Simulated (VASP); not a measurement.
Here is a VASP 6.6.1 calculation.

File INCAR:

```
SYSTEM = Zn
ALGO     = Normal         ! electronic algorithm
EDIFF    = 1E-8           ! SCF threshold, eV
ENCUT    = 600            ! plane-wave cutoff, eV
IBRION   = 6              ! ionic algorithm
ISIF     = 3              ! what is computed and relaxed
ISMEAR   = -1             ! smearing method
KPAR     = 4            
LASPH    = .TRUE.         ! aspherical terms in the spheres
LCHARG   = .FALSE.        ! write CHGCAR
LREAL    = .FALSE.        ! projectors in reciprocal space
LWAVE    = .FALSE.        ! write WAVECAR
NBANDS   = 19             ! bands
NELM     = 80             ! most SCF steps
NFREE    = 2            
NSW      = 1              ! ionic steps
POTIM    = 0.015          ! step
PREC     = Accurate       ! precision mode
SIGMA    = 0.05           ! smearing width, eV
```

The input KPOINTS:

```
k-points
0
G
  20 20 10
  0 0 0
```

The input POSCAR:

```
Zn
1.0
    2.5757075675      0.0000000000      0.0000000000
   -1.2878537838      2.2306281862      0.0000000000
    0.0000000000      0.0000000000      4.5055033858
Zn
2
Direct
    0.3333333333      0.6666666667      0.2500000000
    0.6666666667      0.3333333333      0.7500000000
```

Potentials or basis: VASP PAW LDA potentials, release 64 (Zn).

Command:

```bash
$ cat potpaw_LDA.64/Zn/POTCAR > POTCAR
$ mpirun -np 4 vasp_std > vasp.out
```

Question: Predict the Voigt bulk modulus.

Answer: 130 GPa.

Question: What does it give for the highest phonon frequency at Γ?

Answer: 201 cm⁻¹.

Elastic tensor in Voigt notation (GPa, in the Cartesian axes of the cell as first typed):
```
264  70  85   0   0   0
 70 264  85   0   0   0
 85  85 162   0   0   0
  0   0   0  54   0   0
  0   0   0   0  54   0
  0   0   0   0   0  97
```

On the elastic constants: the cell is under a pressure of 4.8 GPa, the mean of the first three numbers on the first "in kB" line of OUTCAR. By convention, VASP's IBRION = 6 tables give the curvature of the energy in logarithmic strain, while the moduli and stability follow from the slopes of stress against strain. In a stressed cell the two differ by the pressure in the nine constants of the upper-left block (C11, C12, …, C33). So 4.8 GPa was added to those nine, and the others, such as C44, are unchanged. That makes C11 264 GPa in place of 259, and the Voigt bulk modulus 130 GPa in place of 125.

Caveat: the cell is under stress, which shifts elastic constants.

The LDA elastic-constant run behind this (2 atoms in its input) took 19 min (wall time) on 4 MPI ranks of virtual AMD Turin. The host was shared, so the time is rough.
